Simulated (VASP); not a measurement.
# WS2 in VASP: single point with PBEsol+D4

Aim: the single point of WS2 with PBEsol+D4.

All numbers are computed with VASP 6.6.1; they aren't measurements. Logs are shortened: lines on timing, memory, paths and dates and some standing lists are left out, and cuts for length are marked.

## (1) The cell of the first run

The cell holds a sheet with vacuum, 3 atoms: a = 3.131 Å, b = 3.131 Å, c = 30.080 Å, α = 90.00°, β = 90.00°, γ = 120.00°.

## (2) Single point, PBEsol+D4

INCAR

```
ALGO = Normal
DIPOL = 0.5 0.5 0.285
EDIFF = 1E-6
ENCUT = 400
GGA = PS
GGA_COMPAT = False
IDIPOL = 3
ISIF = 2
ISMEAR = 0
IVDW = 13
LASPH = True
LCHARG = False
LDIPOL = True
LREAL = False
LWAVE = False
NBANDS = 20
NELM = 120
NELMDL = -8
PREC = Accurate
SIGMA = 0.03
```

KPOINTS

```
k-points
0
Gamma
  12 12 1
```

POSCAR

```
WS2
1.0
    3.1307378274      0.0000000000      0.0000000000
   -1.5653689137      2.7112984911      0.0000000000
    0.0000000000      0.0000000000     30.0800000023
S W
2 1
Direct
    0.6666666667      0.3333333333      0.2326980143
    0.6666666667      0.3333333333      0.3371158154
    0.3333333333      0.6666666667      0.2849069149
```

Potentials or basis: VASP PAW PBE potentials, release 64 (S, W_sv).

Command:

```console
cat potpaw_PBE.64/S/POTCAR potpaw_PBE.64/W_sv/POTCAR > POTCAR
mpirun -np 1 vasp_std > vasp.out
```

OUTCAR:

```text
EDIFF = 1E-6
   ENCUT = 400
   GGA = PS
   ISIF = 2
   ISMEAR = 0
   IVDW = 13
   LASPH = True
   LREAL = False
   NELM = 120
   NELMDL = -8
   PREC = Accurate

 ion  position               nearest neighbor table
   1  0.667  0.333  0.233-   3 2.39   3 2.39   3 2.39
   2  0.667  0.333  0.337-   3 2.39   3 2.39   3 2.39
   3  0.333  0.667  0.285-   2 2.39   2 2.39   2 2.39   1 2.39   1 2.39   1 2.39

  LATTYP: Found a hexagonal cell.
 ALAT       =     3.1307378274
 C/A-ratio  =     9.6079587818

  Lattice vectors:

 A1 = (   3.1307378274,   0.0000000000,   0.0000000000)
 A2 = (  -1.5653689137,   2.7112984911,   0.0000000000)
 A3 = (   0.0000000000,   0.0000000000,  30.0800000023)

Analysis of symmetry for initial positions (statically):
=====================================================================
 Subroutine PRICEL returns:
 Original cell was already a primitive cell.

 Routine SETGRP: Setting up the symmetry group for a
 hexagonal supercell.

 Subroutine GETGRP returns: Found 12 space group operations
 (whereof  6 operations were pure point group operations)
 out of a pool of 24 trial point group operations.

The static configuration has the point symmetry C_3v.
 The point group associated with its full space group is D_3h.

Analysis of symmetry for dynamics (positions and initial velocities):
=====================================================================
 Subroutine PRICEL returns:
 Original cell was already a primitive cell.

 Routine SETGRP: Setting up the symmetry group for a
 hexagonal supercell.

 Subroutine GETGRP returns: Found 12 space group operations
 (whereof  6 operations were pure point group operations)
 out of a pool of 24 trial point group operations.

The dynamic configuration has the point symmetry C_3v.
 The point group associated with its full space group is D_3h.

 Subroutine INISYM returns: Found 12 space group operations
 (whereof  6 operations are pure point group operations),
 and found     1 'primitive' translations

----------------------------------------------------------------------------------------

                                     Primitive cell

  volume of cell :     255.3300

  direct lattice vectors                    reciprocal lattice vectors
     3.130737827  0.000000000  0.000000000     0.319413523  0.184413484  0.000000000
    -1.565368914  2.711298491  0.000000000     0.000000000  0.368826967  0.000000000
     0.000000000  0.000000000 30.080000002     0.000000000  0.000000000  0.033244681

  length of vectors
     3.130737827  3.130737827 30.080000002     0.368826967  0.368826967  0.033244681

  position of ions in fractional coordinates (direct lattice)
     0.666666667  0.333333333  0.232698014
     0.666666667  0.333333333  0.337115815
     0.333333333  0.666666667  0.284906915

  ion indices of the primitive-cell ions
   primitive index   ion index
                 1           1
                 2           2
                 3           3

----------------------------------------------------------------------------------------

 KPOINTS: k-points

Automatic generation of k-mesh.
 Grid dimensions read from file:
 generate k-points for:   12   12    1

 Generating k-lattice:

  Cartesian coordinates                     Fractional coordinates (reciprocal lattice)
     0.026617794  0.015367790  0.000000000     0.083333333  0.000000000  0.000000000
     0.000000000  0.030735581  0.000000000     0.000000000  0.083333333  0.000000000
     0.000000000  0.000000000  0.033244681     0.000000000  0.000000000  1.000000000

  Length of vectors
     0.030735581  0.030735581  0.033244681

  Shift w.r.t. Gamma in fractional coordinates (k-lattice)
     0.000000000  0.000000000  0.000000000

 Subroutine IBZKPT returns following result:
 ===========================================

 Found     19 irreducible k-points:

 Following reciprocal coordinates:
            Coordinates               Weight
  0.000000  0.000000  0.000000      1.000000
  0.083333 -0.000000  0.000000      6.000000
  0.166667  0.000000  0.000000      6.000000
  0.250000  0.000000  0.000000      6.000000
  0.333333  0.000000  0.000000      6.000000
  0.416667  0.000000  0.000000      6.000000
[... 11 lines left out ...]
  0.333333  0.250000  0.000000     12.000000
  0.333333  0.333333  0.000000      2.000000
   k-points           NKPTS =     19   k-points in BZ     NKDIM =     19   number of bands    NBANDS=     20
   number of dos      NEDOS =    301   number of ions     NIONS =      3
   total plane-waves  NPLWV =  78400
   dimension x,y,z NGX =    20 NGY =   20 NGZ =  196
   dimension x,y,z NGXF=    40 NGYF=   40 NGZF=  392
   ions per type =               2   1
   NGX,Y,Z   is equivalent  to a cutoff of  10.62, 10.62, 10.83 a.u.
   NGXF,Y,Z  is equivalent  to a cutoff of  21.24, 21.24, 21.67 a.u.
 SYSTEM =  unknown system
   PREC   = accura    normal or accurate (medium, high low for compatibility)
   ISTART =      0    job   : 0-new  1-cont  2-samecut
   ICHARG =      2    charge: 1-file 2-atom 10-const
   ISPIN  =      1    spin polarized calculation?
   LNONCOLLINEAR =      F non collinear calculations
   LSORBIT =      F    spin-orbit coupling
   LASPH  =      T    aspherical Exc in radial PAW
   ENCUT  =  400.0 eV  29.40 Ry    5.42 a.u.   5.11  5.11 49.05*2*pi/ulx,y,z
   NELM   =    120;   NELMIN=  2; NELMDL= -8     # of ELM steps
   EDIFF  = 0.1E-05   stopping-criterion for ELM
   LREAL  =      F    real-space projection
   EDIFFG = 0.1E-04   stopping-criterion for IOM
   NSW    =      0    number of steps for IOM
   IBRION =     -1    ionic relax: 0-MD 1-quasi-New 2-CG
   NFREE  =      0    steps in history (QN), initial steepest desc. (CG)
   ISIF   =      2    stress and relaxation
   ISYM   =      2    0-nonsym 1-usesym 2-fastsym
   POTIM  = 0.5000    time-step for ionic-motion
   TEBEG  =    0.0;   TEEND  =   0.0 temperature during run
   PSTRESS=    0.0 pullay stress
   NELECT =      26.0000    total number of electrons
   NUPDOWN=      -1.0000    fix difference up-down
   EMIN   =  10.00;   EMAX   =-10.00  energy-range for DOS
   EFERMI =   0.00;   METHOD = LEGACY
   ISMEAR =     0;   SIGMA  =   0.03  broadening in eV -4-tet -1-fermi 0-gaus
   EFERMI_NEDOS =   21; number of points for ismear=-14 and -15
   IALGO  =     38    algorithm
   IMIX   =      4    mixing-type and parameters
     AMIX     =   0.40;   BMIX     =  1.00
     AMIX_MAG =   1.60;   BMIX_MAG =  1.00
  volume/ion in A,a.u.               =      85.11       574.35
  Fermi-wavevector in a.u.,A,eV,Ry     =   0.764479  1.444655  7.951619  0.584428
  Thomas-Fermi vector in A             =   1.864389
   LORBIT       =      0    0 simple, 1 ext, 2 COOP (PROOUT), +10 PAW based schemes
   GGA     = PS    functional components
   LHFCALC =     F    Hartree Fock is set to
   AEXX    =    0.0000 exact exchange contribution
   IVDW    =    13    specifies the selected vdW correction
   LEPSILON=     F    determine dielectric tensor
   LRPA    =     F    only Hartree local field effects (RPA)
 non-spin polarized calculation
 Gauss-broadening in eV      SIGMA  =   0.03
  energy-cutoff  :      400.00
  volume of cell :      255.33
 maximum number of plane-waves:      4669
   NGX = 11   NGY = 11   NGZ = 99

 dipolmoment           0.000000      0.000000     -0.000027 electrons x Angstroem

 number of electron      26.0000004 magnetization

 dipolmoment           0.000000      0.000000      0.000005 electrons x Angstroem

 Free energy of the ion-electron system (eV)
  ---------------------------------------------------
  ext. energy  EPLUGINS =         0.00000000
  ---------------------------------------------------
  free energy    TOTEN  =       -25.24462696 eV

  energy without entropy =      -25.24462696  energy(sigma->0) =      -25.24462696

 E-fermi :  -2.9115     XC(G=0):  -2.6307

 val. band max:       -3.0970735841   @ k =   0.3333   0.3333   0.0000
 cond. band min:      -1.0950799320   @ k =   0.1667   0.1667   0.0000
 fundamental gap:      2.0019936521
 Fermi energy:        -2.9114842283

 k-point     1 :       0.0000    0.0000    0.0000
  band No.  band energies     occupation
      1     -76.9842      2.00000
      2     -41.2751      2.00000
      3     -41.0624      2.00000
      4     -41.0624      2.00000
      5     -18.0436      2.00000
      6     -16.3487      2.00000
[... 12 lines left out ...]
     19       2.2890      0.00000
     20       2.5665      0.00000

 k-point     2 :       0.0833   -0.0000    0.0000
  band No.  band energies     occupation
      1     -76.9827      2.00000
      2     -41.2701      2.00000
      3     -41.0899      2.00000
      4     -41.0687      2.00000
      5     -17.9202      2.00000
      6     -16.3027      2.00000
[... 12 lines left out ...]
     19       2.4319      0.00000
     20       2.7778      0.00000

 k-point     3 :       0.1667    0.0000    0.0000
  band No.  band energies     occupation
      1     -76.9788      2.00000
      2     -41.2565      2.00000
      3     -41.1645      2.00000
      4     -41.0860      2.00000
      5     -17.5681      2.00000
      6     -16.1719      2.00000
[... 12 lines left out ...]
     19       2.8480      0.00000
     20       3.2213      0.00000

 k-point     4 :       0.2500    0.0000    0.0000
  band No.  band energies     occupation
      1     -76.9734      2.00000
      2     -41.2649      2.00000
      3     -41.2378      2.00000
      4     -41.1096      2.00000
      5     -17.0430      2.00000
      6     -15.9789      2.00000
[... 314 lines left out ...]
 k-point    18 :       0.3333    0.2500    0.0000
  band No.  band energies     occupation
      1     -76.9608      2.00000
      2     -41.3922      2.00000
      3     -41.2727      2.00000
      4     -41.1933      2.00000
      5     -15.4686      2.00000
      6     -15.3815      2.00000
[... 12 lines left out ...]
     19       4.7645      0.00000
     20       6.1023      0.00000

 k-point    19 :       0.3333    0.3333    0.0000
  band No.  band energies     occupation
      1     -76.9600      2.00000
      2     -41.3603      2.00000
      3     -41.3214      2.00000
      4     -41.1908      2.00000
      5     -15.3638      2.00000
      6     -15.3331      2.00000
[... 12 lines left out ...]
     19       4.1461      0.00000
     20       6.2826      0.00000

------------------------ aborting loop because EDIFF is reached ----------------------------------------

 vacuum level on the upper side and lower side of the slab       (xc-potential included)        -0.007        -0.007

  DFT-D4 for vdW energy calculation

  Edisp (eV):   -0.52481

  FORCE on cell =-STRESS in cart. coord.  units (eV):
  Direction    XX          YY          ZZ          XY          YZ          ZX
  --------------------------------------------------------------------------------------
  -------------------------------------------------------------------------------------
  Total       0.03402     0.03402     0.03554     0.00000     0.00000     0.00000
  in kB       0.21346     0.21346     0.22299     0.00000     0.00000     0.00000
  external pressure =        0.22 kB  Pullay stress =        0.00 kB

 VOLUME and BASIS-vectors are now :
 -----------------------------------------------------------------------------
  energy-cutoff  :      400.00
  volume of cell :      255.33
      direct lattice vectors                 reciprocal lattice vectors
     3.130737827  0.000000000  0.000000000     0.319413523  0.184413484  0.000000000
    -1.565368914  2.711298491  0.000000000     0.000000000  0.368826967  0.000000000
     0.000000000  0.000000000 30.080000002     0.000000000  0.000000000  0.033244681

 POSITION                                       TOTAL-FORCE (eV/Angst)
 -----------------------------------------------------------------------------------
      1.56537      0.90377      6.99956         0.000000      0.000000     -0.016780
      1.56537      0.90377     10.14044         0.000000      0.000000      0.016780
     -0.00000      1.80753      8.57000        -0.000000      0.000000     -0.000000
 -----------------------------------------------------------------------------------
    total drift:                                0.000001     -0.000000      0.000240

  FREE ENERGIE OF THE ION-ELECTRON SYSTEM (eV)
  ---------------------------------------------------
  free  energy   TOTEN  =       -25.7694355804 eV

  energy  without entropy=      -25.7694355804  energy(sigma->0) =      -25.76943558

 vacuum level on the upper side and lower side of the slab         2.583         2.583
```

Run time: 1.9 min. Hardware: 1 thread of Intel Xeon 8481C, shared host; peak memory 0.28 GiB.

Results:

```yaml
Free_energy: -25.7694 eV
Largest_force: 0.017 eV/Å
Band_gap_on_the_k_mesh: 2.00 eV (least direct gap 2.01 eV)
Dispersion_energy_per_atom: -0.175 eV
```

Forces in eV/Å, atoms in the order of the input:
```
S    0.000  0.000 -0.017
S    0.000  0.000  0.017
W    0.000  0.000  0.000
```

Caveat: the PAW data sets were made with another functional, which shifts forces and pressure a little; spin-orbit coupling is left out, which moves the levels of the heavy elements.
